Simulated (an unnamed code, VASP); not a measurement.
One calculation of LaZn3P3, two programs

```
CELL_PARAMETERS angstrom
4.04901 0.00000 0.00000
-2.02451 3.50655 0.00000
0.00000 0.00000 20.18381
ATOMIC_POSITIONS crystal
La 0.00000 0.00000 0.50000
La 0.00000 0.00000 0.00000
Zn 0.66667 0.33333 0.25000
Zn 0.33333 0.66667 0.75000
Zn 0.66667 0.33333 0.63116
Zn 0.33333 0.66667 0.36884
Zn 0.33333 0.66667 0.13116
Zn 0.66667 0.33333 0.86884
P 0.66667 0.33333 0.08964
P 0.33333 0.66667 0.91036
P 0.33333 0.66667 0.58964
P 0.66667 0.33333 0.41036
P 0.66667 0.33333 0.75000
P 0.33333 0.66667 0.25000
```

Alike in both runs: task electric field gradients; functional r2SCAN; k mesh 8 × 8 × 2; occupations fermi-dirac, width 0.02 eV; no spin polarisation.

|  | VASP | unnamed code |
| --- | --- | --- |
| version | VASP 6.6.1 | unnamed code |
| potentials or method | VASP PAW PBE potentials, release 64 (La, Zn, P) | plane-wave PAW, scalar-relativistic |
| plane-wave cutoff (eV) | 520 | 500 |
| valence electrons in the cell | 124 | 124 |

VASP gave:

- pressure (GPa): 0.0
- rms of the force components (eV/Å): 0.009
- size of Vzz on the site where it differs most (V/Å²): 135.8

Problem. What did the unnamed code give for the same quantities?

Solution. Pressure (GPa): 0.0; rms of the force components (eV/Å): 0.017; size of Vzz on the site where it differs most (V/Å²): 138.7.

VASP's potentials were made for PBE, not for r2SCAN. Atom by atom the forces differ by 0.007 eV/Å (rms over components).

Neither program's run includes spin-orbit coupling.

Run times:

|  | VASP | unnamed code |
| --- | --- | --- |
| wall time | not given | 47 s |
| run on | 1 core | 1 thread |
| processor | AMD EPYC 9R45 (Zen 5) | Intel Xeon 6975P-C (Granite Rapids) |
| launch command | `mpirun -np 1 vasp_std > vasp.out` | `dft run input.yaml --threads 1 --pin off --max-ram 2560MiB --backend cpu --events-out ev --progress --plain --runs-dir out` |

Each time is that of a single run on a shared host, so it is rough. A run may also have computed things that aren't shown. The unnamed code was a development build.
